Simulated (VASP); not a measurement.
## SrMg2O3: single point with PBE

The system is SrMg2O3.

```
CELL_PARAMETERS angstrom
-1.64673 1.64673 6.69455
1.64673 -1.64673 6.69455
1.64673 1.64673 -6.69455
ATOMIC_POSITIONS crystal
Mg 0.82510 0.82510 0.00000
Mg 0.17490 0.17490 0.00000
O 0.67851 0.67851 0.00000
O 0.00000 0.00000 0.00000
O 0.32149 0.32149 0.00000
Sr 0.50000 0.50000 0.00000
```

```
Program             : VASP 6.6.1
Task                : single point
Functional          : PBE
Potentials or basis : VASP PAW PBE potentials, release 64 (Mg, O, Sr_sv)
Cutoff              : 520 eV
k mesh              : 8 × 8 × 8
Occupations         : gaussian, width 0.01 eV
Spin                : no spin polarisation
```

```json
{
 "Pressure": "8.4 GPa",
 "Largest force": "0.285 eV/Å",
 "Band gap on the k mesh": "2.51 eV (least direct gap 2.74 eV)"
}
```

Forces in eV/Å, atoms in the order of the input:
```
Mg   0.000  0.000  0.285
Mg   0.000  0.000 -0.285
O    0.000  0.000 -0.040
O    0.000  0.000  0.000
O    0.000  0.000  0.040
Sr   0.000  0.000  0.000
```

Stress tensor (GPa, compression positive):
```
7.92 0.00 0.00
0.00 7.92 0.00
0.00 0.00 9.24
```

Levels at points of the mesh, in eV from the valence-band top:
| k point | band 12 | band 13 | band 14 | band 15 | band 16 | band 17 | band 18 | band 19 | band 20 | band 21 |
| --- | --- | --- | --- | --- | --- | --- | --- | --- | --- | --- |
| (0.00, 0.00, 0.00) | -0.96 | -0.96 | -0.87 | -0.22 | -0.22 | 2.51 | 4.17 | 6.16 | 8.03 | 8.37 |
| (0.50, 0.00, 0.00) | -2.06 | -1.48 | -1.39 | -1.31 | -1.18 | 6.31 | 6.35 | 7.07 | 7.08 | 9.25 |
| (0.50, 0.50, 0.00) | -2.17 | -2.10 | -1.39 | -0.03 | 0.00 | 4.95 | 5.39 | 6.70 | 8.32 | 9.77 |
| (0.50, 0.50, 0.50) | -1.88 | -1.05 | -1.05 | -0.24 | -0.24 | 4.07 | 4.11 | 4.43 | 8.73 | 8.91 |

Wall time 5 min on 1 thread of Intel(R) Xeon(R) Platinum 8488C (Sapphire Rapids), with other jobs on the host, peak memory 0.45 GiB.

Caveat: the cell stands under pressure. A k mesh can miss the band edges.
